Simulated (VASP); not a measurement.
## SmC: density of states with PBE

The system is SmC.

```
Sm C
1.0
    -3.53737   -3.53737    0.00000
    -3.53737    3.53737    0.00000
     0.00000    0.00000   -3.53737
Sm C
2 2
Cartesian
  -1.7687 1.7687 -1.7687
  -1.7687 -1.7687 -1.7687
  0.0000 0.0000 0.0000
  -3.5374 0.0000 0.0000
```

```
Program                 : VASP 6.6.1
Task                    : density of states
Functional              : PBE
Potentials or basis     : VASP PAW PBE potentials, release 64 (Sm, C)
Cutoff                  : 520 eV
k mesh                  : 5 × 5 × 7
Occupations             : fermi-dirac, width 0.1 eV
Spin                    : collinear spin, ferromagnetic start
Starting moments        : [5.0, 5.0, 0.0, 0.0] μB
Dipole correction       : no
k mesh for the DOS      : 8 × 8 × 11
Occupations for the DOS : tetrahedron
Further INCAR settings  : ALGO = Normal; EDIFF = 1e-07
```

```json
{"Net moment": "11.23 μB per cell", "Site moments": "Sm +5.59; C -0.06 μB", "Valence electrons inside the program's atomic spheres": "Sm 13.69; C 2.02"}
```

Levels at points of the mesh, in eV from the Fermi level:
Spin up:
| k point | band 24 | band 25 | band 26 | band 27 | band 28 | band 29 |
| --- | --- | --- | --- | --- | --- | --- |
| (0.00, 0.00, 0.00) | 0.01 | 0.10 | 0.10 | 0.48 | 0.48 | 1.03 |
| (0.50, 0.00, 0.00) | -0.06 | -0.05 | -0.05 | 0.01 | 0.01 | 0.90 |
| (0.50, 0.50, 0.00) | -0.01 | 0.00 | 0.00 | 0.14 | 0.14 | 0.15 |
Spin down:
| k point | band 10 | band 11 | band 12 | band 13 | band 14 | band 15 | band 16 | band 17 | band 18 | band 19 |
| --- | --- | --- | --- | --- | --- | --- | --- | --- | --- | --- |
| (0.00, 0.00, 0.00) | -8.26 | -0.83 | -0.83 | 0.80 | 0.81 | 0.81 | 1.02 | 1.24 | 1.24 | 1.83 |
| (0.50, 0.00, 0.00) | -8.39 | -1.40 | -1.40 | -0.40 | -0.40 | 0.56 | 0.56 | 2.51 | 2.51 | 3.39 |
| (0.50, 0.50, 0.00) | -8.03 | -2.82 | -2.82 | 0.22 | 0.22 | 0.23 | 0.23 | 2.11 | 2.11 | 3.41 |

Run time: 23 min on 1 thread of Intel(R) Xeon(R) Platinum 8488C (Sapphire Rapids) (shared host), peak memory 0.51 GiB.

Caveat: the magnetic or orbital state may not be the lowest; spin-orbit coupling is left out, which moves the levels of the heavy elements; without U or exact exchange the f levels are misplaced, which can close gaps and shift moments and volumes. The state reached can hang on the start; a lower one may exist.
